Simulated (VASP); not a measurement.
# NaTi2 (Fd-3m) in VASP: single point with PBE

Aim: the single point of NaTi2 with PBE.

Program: VASP 6.6.1. These are calculated values, not measurements. Logs are shortened: lines on timing, memory, paths and dates and some standing lists are left out, and cuts for length are marked.

### 1 The cell of the first run

It takes space group Fd-3m (No. 227, cubic). The conventional cell has a = 8.080 Å, b = 8.080 Å, c = 8.080 Å, α = 90.00°, β = 90.00°, γ = 90.00°. Na (site symmetry -43m) has 12 Ti at 3.35 Å and 4 Na at 3.50 Å within 4.4 Å. Ti (site symmetry -3m) has 6 Ti at 2.86 Å and 6 Na at 3.35 Å within 3.8 Å.

The cell was generated, and may not be a known phase.

### 2 Single point, PBE, collinear spin

The input, INCAR:

```
PREC = Accurate
ENCUT = 500
EDIFF = 1E-6
ISMEAR = 0
SIGMA = 0.1
LREAL = False
LASPH = True
NELM = 200
ALGO = Normal
ISIF = 2
LWAVE = False
LCHARG = True
ISPIN = 2
MAGMOM = 0 0 0.69 0.69 0.69 0.69
LORBIT = 11
LMAXMIX = 4
GGA = PE
LELF = True
LVHAR = True
NBANDS = 44
GGA_COMPAT = False
```

The input, KPOINTS:

```
regular mesh
0
Gamma
  8 8 8
```

The input, POSCAR:

```
NaTi2
1.0
    0.0000000000      4.0401666577      4.0401666577
    4.0401666577      0.0000000000      4.0401666577
    4.0401666577      4.0401666577      0.0000000000
Na Ti
2 4
Direct
    0.0000000000      0.0000000000      0.0000000000
    0.2500000000      0.2500000000      0.2500000000
    0.6250000000      0.6250000000      0.6250000000
    0.1250000000      0.6250000000      0.6250000000
    0.6250000000      0.6250000000      0.1250000000
    0.6250000000      0.1250000000      0.6250000000
```

Potentials or basis: VASP PAW PBE potentials, release 64 (Na_pv, Ti_sv).

On the command line:

```bash
cat potpaw_PBE.64/Na_pv/POTCAR potpaw_PBE.64/Ti_sv/POTCAR > POTCAR
mpirun -np 1 vasp_std > vasp.out
```

OUTCAR:

```text
PREC = Accurate
   ENCUT = 500
   EDIFF = 1E-6
   ISMEAR = 0
   LREAL = False
   LASPH = True
   NELM = 200
   ISIF = 2
   ISPIN = 2
   LORBIT = 11
   GGA = PE

 ion  position               nearest neighbor table
   1  0.000  0.000  0.000-
   2  0.250  0.250  0.250-
   3  0.625  0.625  0.625-   4 2.86   5 2.86   6 2.86   5 2.86   6 2.86   4 2.86
   4  0.125  0.625  0.625-   3 2.86   5 2.86   6 2.86   3 2.86   5 2.86   6 2.86
   5  0.625  0.625  0.125-   3 2.86   3 2.86   4 2.86   6 2.86   6 2.86   4 2.86
   6  0.625  0.125  0.625-   3 2.86   5 2.86   3 2.86   4 2.86   5 2.86   4 2.86

  LATTYP: Found a face centered cubic cell.
 ALAT       =     8.0803333154

  Lattice vectors:

 A1 = (   0.0000000000,   4.0401666577,   4.0401666577)
 A2 = (   4.0401666577,   0.0000000000,   4.0401666577)
 A3 = (   4.0401666577,   4.0401666577,   0.0000000000)

Analysis of symmetry for initial positions (statically):
=====================================================================
 Subroutine PRICEL returns:
 Original cell was already a primitive cell.

 Routine SETGRP: Setting up the symmetry group for a
 face centered cubic supercell.

 Subroutine GETGRP returns: Found 48 space group operations
 (whereof 24 operations were pure point group operations)
 out of a pool of 48 trial point group operations.

The static configuration has the point symmetry T_d .
 The point group associated with its full space group is O_h .

Analysis of symmetry for dynamics (positions and initial velocities):
=====================================================================
 Subroutine PRICEL returns:
 Original cell was already a primitive cell.

 Routine SETGRP: Setting up the symmetry group for a
 face centered cubic supercell.

 Subroutine GETGRP returns: Found 48 space group operations
 (whereof 24 operations were pure point group operations)
 out of a pool of 48 trial point group operations.

The dynamic configuration has the point symmetry T_d .
 The point group associated with its full space group is O_h .

Analysis of structural, dynamic, and magnetic symmetry:
=====================================================================
 Subroutine PRICEL returns:
 Original cell was already a primitive cell.

 Routine SETGRP: Setting up the symmetry group for a
 face centered cubic supercell.

 Subroutine GETGRP returns: Found 48 space group operations
 (whereof 24 operations were pure point group operations)
 out of a pool of 48 trial point group operations.

The overall configuration has the point symmetry T_d .
 The point group associated with its full space group is O_h .

 Subroutine INISYM returns: Found 48 space group operations
 (whereof 24 operations are pure point group operations),
 and found     1 'primitive' translations

----------------------------------------------------------------------------------------

                                     Primitive cell

  volume of cell :     131.8948

  direct lattice vectors                    reciprocal lattice vectors
     0.000000000  4.040166658  4.040166658    -0.123757271  0.123757271  0.123757271
     4.040166658  0.000000000  4.040166658     0.123757271 -0.123757271  0.123757271
     4.040166658  4.040166658  0.000000000     0.123757271  0.123757271 -0.123757271

  length of vectors
     5.713658482  5.713658482  5.713658482     0.214353881  0.214353881  0.214353881

  position of ions in fractional coordinates (direct lattice)
     0.000000000  0.000000000  0.000000000
     0.250000000  0.250000000  0.250000000
     0.625000000  0.625000000  0.625000000
     0.125000000  0.625000000  0.625000000
     0.625000000  0.625000000  0.125000000
     0.625000000  0.125000000  0.625000000

  ion indices of the primitive-cell ions
   primitive index   ion index
                 1           1
                 2           2
                 3           3
                 4           4
                 5           5
                 6           6

----------------------------------------------------------------------------------------

 KPOINTS: regular mesh

[... 47 lines left out ...]
 -0.375000  0.250000  0.125000     24.000000
 [... further k-points ...]
   k-points           NKPTS =     29   k-points in BZ     NKDIM =     29   number of bands    NBANDS=     44
   number of dos      NEDOS =    301   number of ions     NIONS =      6
   total plane-waves  NPLWV =  74088
   dimension x,y,z NGX =    42 NGY =   42 NGZ =   42
   dimension x,y,z NGXF=    84 NGYF=   84 NGZF=   84
   ions per type =               2   4
   NGX,Y,Z   is equivalent  to a cutoff of  12.22, 12.22, 12.22 a.u.
   NGXF,Y,Z  is equivalent  to a cutoff of  24.44, 24.44, 24.44 a.u.
 SYSTEM =  unknown system
   PREC   = accura    normal or accurate (medium, high low for compatibility)
   ISTART =      0    job   : 0-new  1-cont  2-samecut
   ICHARG =      2    charge: 1-file 2-atom 10-const
   ISPIN  =      2    spin polarized calculation?
   LNONCOLLINEAR =      F non collinear calculations
   LSORBIT =      F    spin-orbit coupling
   LASPH  =      T    aspherical Exc in radial PAW
   ENCUT  =  500.0 eV  36.75 Ry    6.06 a.u.  10.42 10.42 10.42*2*pi/ulx,y,z
   NELM   =    200;   NELMIN=  2; NELMDL= -5     # of ELM steps
   EDIFF  = 0.1E-05   stopping-criterion for ELM
   LREAL  =      F    real-space projection
   EDIFFG = 0.1E-04   stopping-criterion for IOM
   NSW    =      0    number of steps for IOM
   IBRION =     -1    ionic relax: 0-MD 1-quasi-New 2-CG
   NFREE  =      0    steps in history (QN), initial steepest desc. (CG)
   ISIF   =      2    stress and relaxation
   ISYM   =      2    0-nonsym 1-usesym 2-fastsym
   POTIM  = 0.5000    time-step for ionic-motion
   TEBEG  =    0.0;   TEEND  =   0.0 temperature during run
   PSTRESS=    0.0 pullay stress
   NELECT =      62.0000    total number of electrons
   NUPDOWN=      -1.0000    fix difference up-down
   EMIN   =  10.00;   EMAX   =-10.00  energy-range for DOS
   EFERMI =   0.00;   METHOD = LEGACY
   ISMEAR =     0;   SIGMA  =   0.10  broadening in eV -4-tet -1-fermi 0-gaus
   EFERMI_NEDOS =   21; number of points for ismear=-14 and -15
   IALGO  =     38    algorithm
   IMIX   =      4    mixing-type and parameters
     AMIX     =   0.40;   BMIX     =  1.00
     AMIX_MAG =   1.60;   BMIX_MAG =  1.00
  volume/ion in A,a.u.               =      21.98       148.35
  Fermi-wavevector in a.u.,A,eV,Ry     =   1.272905  2.405442 22.045357  1.620288
  Thomas-Fermi vector in A             =   2.405758
   LORBIT       =     11    0 simple, 1 ext, 2 COOP (PROOUT), +10 PAW based schemes
   GGA     = PE    functional components
   LHFCALC =     F    Hartree Fock is set to
   AEXX    =    0.0000 exact exchange contribution
   IVDW    =     0    specifies the selected vdW correction
   LEPSILON=     F    determine dielectric tensor
   LRPA    =     F    only Hartree local field effects (RPA)
 spin polarized calculation
 Gauss-broadening in eV      SIGMA  =   0.10
  energy-cutoff  :      500.00
  volume of cell :      131.89
 maximum number of plane-waves:      3383
 NGX is ok and might be reduce to    42

 number of electron      62.0000007 magnetization       3.7342601

 Free energy of the ion-electron system (eV)
  ---------------------------------------------------
  ext. energy  EPLUGINS =         0.00000000
  ---------------------------------------------------
  free energy    TOTEN  =       -29.42364898 eV

  energy without entropy =      -29.38017295  energy(sigma->0) =      -29.40191097

 E-fermi :   4.4042     XC(G=0):  -9.5461

 val. band max:        4.3993680525   @ k =  -0.2500   0.1250   0.0000
 cond. band min:       4.4057224180   @ k =   0.5000   0.0000   0.0000
 fundamental gap:      0.0063543655
 Fermi energy:         4.4042086785

 spin component 1

 k-point     1 :       0.0000    0.0000    0.0000
  band No.  band energies     occupation
      1     -52.7353      1.00000
      2     -52.6371      1.00000
      3     -52.6371      1.00000
      4     -52.6371      1.00000
      5     -29.2104      1.00000
      6     -29.1308      1.00000
[... 1093 lines left out ...]
     42       6.1427      0.00000
     43       6.5213      0.00000

 [... further k-points ...]

 spin component 2

 k-point     1 :       0.0000    0.0000    0.0000
  band No.  band energies     occupation
      1     -52.1058      1.00000
      2     -52.0084      1.00000
      3     -52.0084      1.00000
      4     -52.0084      1.00000
      5     -28.6207      1.00000
      6     -28.4823      1.00000
[... 1093 lines left out ...]
     42       6.6985      0.00000
     43       7.0183      0.00000

 [... further k-points ...]

 [bands above 43 left out]

------------------------ aborting loop because EDIFF is reached ----------------------------------------

  FORCE on cell =-STRESS in cart. coord.  units (eV):
  Direction    XX          YY          ZZ          XY          YZ          ZX
  --------------------------------------------------------------------------------------
  -------------------------------------------------------------------------------------
  Total       -0.1253547     -0.1253547     -0.1253547      0.0000000      0.0000000     -0.0000000
  in kB       -1.5227312     -1.5227312     -1.5227312      0.0000000      0.0000000     -0.0000000
  external PRESSURE =      -1.5227312 kB  Pullay stress =       0.0000000 kB

 VOLUME and BASIS-vectors are now :
 -----------------------------------------------------------------------------
  energy-cutoff  :      500.00
  volume of cell :      131.89
      direct lattice vectors                 reciprocal lattice vectors
     0.000000000  4.040166658  4.040166658    -0.123757271  0.123757271  0.123757271
     4.040166658  0.000000000  4.040166658     0.123757271 -0.123757271  0.123757271
     4.040166658  4.040166658  0.000000000     0.123757271  0.123757271 -0.123757271

 POSITION                                       TOTAL-FORCE (eV/Angst)
 -----------------------------------------------------------------------------------
      0.00000      0.00000      0.00000         0.000000      0.000000      0.000000
      2.02008      2.02008      2.02008        -0.000000     -0.000000     -0.000000
      5.05021      5.05021      5.05021        -0.000000     -0.000000     -0.000000
      5.05021      3.03012      3.03012        -0.000000     -0.000000     -0.000000
      3.03012      3.03012      5.05021        -0.000000     -0.000000      0.000000
      3.03012      5.05021      3.03012        -0.000000     -0.000000     -0.000000
 -----------------------------------------------------------------------------------
    total drift:                                0.000000      0.000000      0.000000

  FREE ENERGIE OF THE ION-ELECTRON SYSTEM (eV)
  ---------------------------------------------------
  free  energy   TOTEN  =       -29.4236489825 eV

  energy  without entropy=      -29.3801729503  energy(sigma->0) =      -29.40191097

 total charge

# of ion       s       p       d       tot
------------------------------------------
    1        0.110   6.003   0.000   6.113
    2        0.110   6.003   0.000   6.113
    3        2.254   6.048   1.908  10.210
    4        2.254   6.048   1.908  10.210
    5        2.254   6.048   1.908  10.210
    6        2.254   6.048   1.908  10.210
--------------------------------------------------
tot          9.237  36.198   7.631  53.067

 magnetization (x)

# of ion       s       p       d       tot
------------------------------------------
    1       -0.004   0.004   0.000   0.001
    2       -0.004   0.004   0.000   0.001
    3        0.007   0.027   0.651   0.685
    4        0.007   0.027   0.651   0.685
    5        0.007   0.027   0.651   0.685
    6        0.007   0.027   0.651   0.685
--------------------------------------------------
tot          0.021   0.115   2.604   2.740
```

Run time: 11 min. Hardware: 1 thread of Intel Xeon 8259CL, shared host; peak memory 0.41 GiB.

What came out:

```
Free energy                                           : -29.4236 eV
Pressure                                              : -0.2 GPa
Net moment                                            : 3.73 μB per cell
Site moments                                          : Na +0.00; Ti +0.69 μB
Valence electrons inside the program's atomic spheres : Na 6.11; Ti 10.21
```
